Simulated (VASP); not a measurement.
# Co (P1) in VASP: single point with r2SCAN

Aim: the single point of Co with r2SCAN.

Program: VASP 6.6.1. These are calculated values, not measurements. Logs are shortened: lines on timing, memory, paths and dates and some standing lists are left out, and cuts for length are marked.

## Step 1: The cell of the first run

The typed cell holds 5 atoms: a = 4.478 Å, b = 4.474 Å, c = 4.390 Å, α = 61.19°, β = 62.57°, γ = 59.72°.

## Step 2: Single point, r2SCAN

Contents of POSCAR:

```
Co
1.0
   -0.0705010000      3.0829520000      3.2470810000
    3.1136700000     -0.0361800000      3.2127600000
    3.1361070000      3.0710690000     -0.0586170000
Co
5
Direct
    0.6317560000      0.6210130000      0.6438170000
    0.1141780000      0.6164790000      0.6318360000
    0.6356750000      0.6146810000      0.1224680000
    0.6323560000      0.1377490000      0.6163040000
    0.2433120000      0.2299220000      0.2685750000
```

Contents of INCAR.step1:

```
PREC = Accurate
ENCUT = 520
ISMEAR = -1
SIGMA = 0.0236
LREAL = False
LASPH = True
NELM = 100
NBANDS = 30
GGA = PE
ALGO = Normal
EDIFF = 1E-4
LWAVE = True
LCHARG = False
```

Contents of INCAR.step2:

```
PREC = Accurate
ENCUT = 520
EDIFF = 1E-7
ISMEAR = -1
SIGMA = 0.0236
LREAL = False
LASPH = True
NELM = 100
ALGO = Normal
ISIF = 2
LWAVE = False
LCHARG = False
METAGGA = R2SCAN
LMIXTAU = True
NBANDS = 30
ISTART = 1
```

Contents of KPOINTS:

```
Automatic mesh
0
Gamma
  5 5 5
  0.5 0.5 0.5
```

Potentials or basis: VASP PAW PBE potentials, release 64 (Co).

On the command line:

```
> cat potpaw_PBE.64/Co/POTCAR > POTCAR
> cp INCAR.step1 INCAR
> mpirun -np 1 vasp_std > vasp.out
> cp INCAR.step2 INCAR
> mpirun -np 1 vasp_std > vasp.out
```

OUTCAR:

```text
PREC = Accurate
   ENCUT = 520
   EDIFF = 1E-7
   ISMEAR = -1
   LREAL = False
   LASPH = True
   NELM = 100
   ISIF = 2
   METAGGA = R2SCAN
   ISTART = 1

 ion  position               nearest neighbor table
   1  0.632  0.621  0.644-   3 2.10   2 2.13   4 2.22   4 2.26   3 2.29   2 2.35   5 2.59   5 2.66
                             5 2.77
   2  0.114  0.616  0.632-   1 2.13   4 2.23   3 2.23   4 2.24   1 2.35   3 2.37   5 2.58   5 2.63
                             5 2.64
   3  0.636  0.615  0.122-   1 2.10   4 2.19   2 2.23   1 2.29   4 2.32   2 2.37   5 2.57   5 2.62
                             5 2.72
   4  0.632  0.138  0.616-   3 2.19   1 2.22   2 2.23   2 2.24   1 2.26   3 2.32   5 2.58   5 2.58
                             5 2.69
   5  0.243  0.230  0.269-   3 2.57   4 2.58   4 2.58   2 2.58   1 2.59   3 2.62   2 2.63   2 2.64
                             1 2.66   4 2.69   3 2.72   1 2.77

  LATTYP: Found a triclinic cell.
 ALAT       =     4.4574776861
 B/A-ratio  =     1.3887753812
 C/A-ratio  =     1.0331950987
 COS(alpha) =     0.0051689533
 COS(beta)  =     0.5047044248
 COS(gamma) =     0.7052423216

  Lattice vectors:

 A1 = (   3.1841710000,  -3.1191320000,  -0.0343210000)
 A2 = (   0.0480640000,  -6.1902010000,   0.0242960000)
 A3 = (   3.2066080000,  -0.0118830000,  -3.3056980000)

Analysis of symmetry for initial positions (statically):
=====================================================================
 Subroutine PRICEL returns:
 Original cell was already a primitive cell.

 Routine SETGRP: Setting up the symmetry group for a
 triclinic supercell.

 Subroutine GETGRP returns: Found  1 space group operations
 (whereof  1 operations were pure point group operations)
 out of a pool of  2 trial point group operations.

The static configuration has the point symmetry C_1 .

Analysis of symmetry for dynamics (positions and initial velocities):
=====================================================================
 Subroutine PRICEL returns:
 Original cell was already a primitive cell.

 Routine SETGRP: Setting up the symmetry group for a
 triclinic supercell.

 Subroutine GETGRP returns: Found  1 space group operations
 (whereof  1 operations were pure point group operations)
 out of a pool of  2 trial point group operations.

The dynamic configuration has the point symmetry C_1 .

 Subroutine INISYM returns: Found  1 space group operations
 (whereof  1 operations are pure point group operations),
 and found     1 'primitive' translations
[... 95 lines left out ...]
   ISPIN  =      1    spin polarized calculation?
   LNONCOLLINEAR =      F non collinear calculations
   LSORBIT =      F    spin-orbit coupling
   LASPH  =      T    aspherical Exc in radial PAW
   ENCUT  =  520.0 eV  38.22 Ry    6.18 a.u.   8.33  8.32  8.16*2*pi/ulx,y,z
   NELM   =    100;   NELMIN=  2; NELMDL=  0     # of ELM steps
   EDIFF  = 0.1E-06   stopping-criterion for ELM
   LREAL  =      F    real-space projection
   EDIFFG = 0.1E-05   stopping-criterion for IOM
   NSW    =      0    number of steps for IOM
   IBRION =     -1    ionic relax: 0-MD 1-quasi-New 2-CG
   NFREE  =      0    steps in history (QN), initial steepest desc. (CG)
   ISIF   =      2    stress and relaxation
   ISYM   =      2    0-nonsym 1-usesym 2-fastsym
   POTIM  = 0.5000    time-step for ionic-motion
   TEBEG  =    0.0;   TEEND  =   0.0 temperature during run
   PSTRESS=    0.0 pullay stress
   NELECT =      45.0000    total number of electrons
   NUPDOWN=      -1.0000    fix difference up-down
   EMIN   =  10.00;   EMAX   =-10.00  energy-range for DOS
   EFERMI =   0.00;   METHOD = LEGACY
   ISMEAR =    -1;   SIGMA  =   0.02  broadening in eV -4-tet -1-fermi 0-gaus
   EFERMI_NEDOS =   21; number of points for ismear=-14 and -15
   IALGO  =     38    algorithm
   IMIX   =      4    mixing-type and parameters
     AMIX     =   0.40;   BMIX     =  1.00
     AMIX_MAG =   1.60;   BMIX_MAG =  1.00
  volume/ion in A,a.u.               =      12.75        86.03
  Fermi-wavevector in a.u.,A,eV,Ry     =   1.457734  2.754717 28.912213  2.124988
  Thomas-Fermi vector in A             =   2.574501
   LORBIT       =      0    0 simple, 1 ext, 2 COOP (PROOUT), +10 PAW based schemes
   METAGGA = R2SCAN    functional components
   LHFCALC =     F    Hartree Fock is set to
   AEXX    =    0.0000 exact exchange contribution
   IVDW    =     0    specifies the selected vdW correction
   LEPSILON=     F    determine dielectric tensor
   LRPA    =     F    only Hartree local field effects (RPA)
 non-spin polarized calculation
  energy-cutoff  :      520.00
  volume of cell :       63.74
 maximum number of plane-waves:      1730
 NGX is ok and might be reduce to    36
   NGX = 17   NGY = 17   NGZ = 17

 number of electron      44.9999997 magnetization

 Free energy of the ion-electron system (eV)
  ---------------------------------------------------
  ext. energy  EPLUGINS =         0.00000000
  ---------------------------------------------------
  free energy    TOTEN  =       -59.40467111 eV

  energy without entropy =      -59.36502371  energy(sigma->0) =      -59.38484741

 E-fermi :   7.6461     XC(G=0): -13.1548

 val. band max:        7.6460394495   @ k =   0.1000  -0.3000   0.3000
 cond. band min:       7.6493440496   @ k =   0.1000   0.3000   0.3000
 fundamental gap:      0.0033046001
 Fermi energy:         7.6461425337

 k-point     1 :       0.1000    0.1000    0.1000
  band No.  band energies     occupation
      1      -0.5116      2.00000
      2       2.1815      2.00000
      3       3.2915      2.00000
      4       3.3677      2.00000
      5       3.5162      2.00000
      6       4.4417      2.00000
[... 781 lines left out ...]
     29      10.9678      0.00000
     30      12.5690      0.00000

 [... further k-points ...]
[... 5 lines left out ...]
  --------------------------------------------------------------------------------------
  -------------------------------------------------------------------------------------
  Total       -0.8297800      0.1367412     -1.2571526      0.8705102      0.4598132      0.5635050
  in kB      -20.8579289      3.4372228    -31.6006630     21.8817505     11.5581840     14.1646551
  external PRESSURE =     -16.3404564 kB  Pullay stress =       0.0000000 kB

 VOLUME and BASIS-vectors are now :
 -----------------------------------------------------------------------------
  energy-cutoff  :      520.00
  volume of cell :       63.74
      direct lattice vectors                 reciprocal lattice vectors
    -0.070501000  3.082952000  3.247081000    -0.154764776  0.160939784  0.151803820
     3.113670000 -0.036180000  3.212760000     0.159286940 -0.159700154  0.155086306
     3.136107000  3.071069000 -0.058617000     0.157240159  0.162175588 -0.150564142

 POSITION                                       TOTAL-FORCE (eV/Angst)
 -----------------------------------------------------------------------------------
      3.90817      3.90241      4.00879        -0.483356     -1.254483     -0.892201
      3.89297      2.27011      2.31431        -0.432171      0.638437      1.033320
      2.25317      2.31362      4.03173         0.948501      0.357114     -0.200344
      2.31712      3.83725      2.45974        -0.057815      0.232478     -0.013182
      1.54103      1.56661      1.51299         0.024841      0.026454      0.072407
 -----------------------------------------------------------------------------------
    total drift:                               -0.000280     -0.000099     -0.000120

  FREE ENERGIE OF THE ION-ELECTRON SYSTEM (eV)
  ---------------------------------------------------
  free  energy   TOTEN  =       -59.4046711128 eV

  energy  without entropy=      -59.3650237066  energy(sigma->0) =      -59.38484741
```

OUTCAR.step1:

```text
PREC = Accurate
   ENCUT = 520
   ISMEAR = -1
   LREAL = False
   LASPH = True
   NELM = 100
[... 1033 lines left out ...]
      2.25317      2.31362      4.03173         1.044673      0.373452     -0.180143
      2.31712      3.83725      2.45974        -0.094618      0.316356     -0.117230
      1.54103      1.56661      1.51299         0.026571     -0.013026      0.114893
 -----------------------------------------------------------------------------------
    total drift:                               -0.000735     -0.000121      0.001322

  FREE ENERGIE OF THE ION-ELECTRON SYSTEM (eV)
  ---------------------------------------------------
  free  energy   TOTEN  =       -30.1290072615 eV

  energy  without entropy=      -30.0857277604  energy(sigma->0) =      -30.10736751
```

Run time: 46 min. Hardware: 1 thread of AMD EPYC, shared host; peak memory 0.23 GiB.

What came out:

```
Free energy            : -59.4047 eV
Pressure               : -1.6 GPa
Largest force          : 1.614 eV/Å
Band gap on the k mesh : zero (an odd number of electrons rules out a gap without spin polarisation)
```

Forces in eV/Å, atoms in the order of the input:
```
Co  -0.483 -1.254 -0.892
Co  -0.432  0.638  1.033
Co   0.949  0.357 -0.200
Co  -0.058  0.232 -0.013
Co   0.025  0.026  0.072
```

Stress tensor (GPa, compression positive):
```
-2.09  2.19  1.42
 2.19  0.34  1.16
 1.42  1.16 -3.16
```

Caveat: the PAW data sets were made with another functional, which shifts forces and pressure a little; the run has no spin polarisation. Spin polarisation is off, so any magnetic state and its effect on volume and gap are missing.
